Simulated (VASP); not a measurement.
InBi2B, 4 atoms in the cell. The typed cell holds 4 atoms: a = 7.816 Å, b = 7.816 Å, c = 7.816 Å, α = 31.70°, β = 31.70°, γ = 31.70°. 

* Program: VASP 6.6.1
* Task: single point
* Functional: PBE
* Potentials or basis: VASP PAW PBE potentials, release 64 (B, In_d, Bi_d)
* Cutoff: 520 eV
* k mesh: 4 × 4 × 4
* Occupations: fermi-dirac, width 0.02 eV
* Spin: no spin polarisation
* Dipole correction: no
* Further INCAR settings: ALGO = Normal; EDIFF = 1e-07; NBANDS = 31

Potentials or basis: VASP PAW PBE potentials, release 64 (B, In_d, Bi_d).

Command:

```console
$ cat potpaw_PBE.64/B/POTCAR potpaw_PBE.64/In_d/POTCAR potpaw_PBE.64/Bi_d/POTCAR > POTCAR
$ mpirun -np 1 vasp_std > vasp.out
```

Hardware: 1 thread of Intel(R) Xeon(R) Platinum 8559C (Emerald Rapids), with other jobs on the host.

**Question.** Estimate the wall time of this run.

**Answer.** Run time: 4.3 min on 1 thread of Intel(R) Xeon(R) Platinum 8559C (Emerald Rapids), on a shared host, peak memory 0.53 GiB. Counts: scf iterations 16, k points 36.
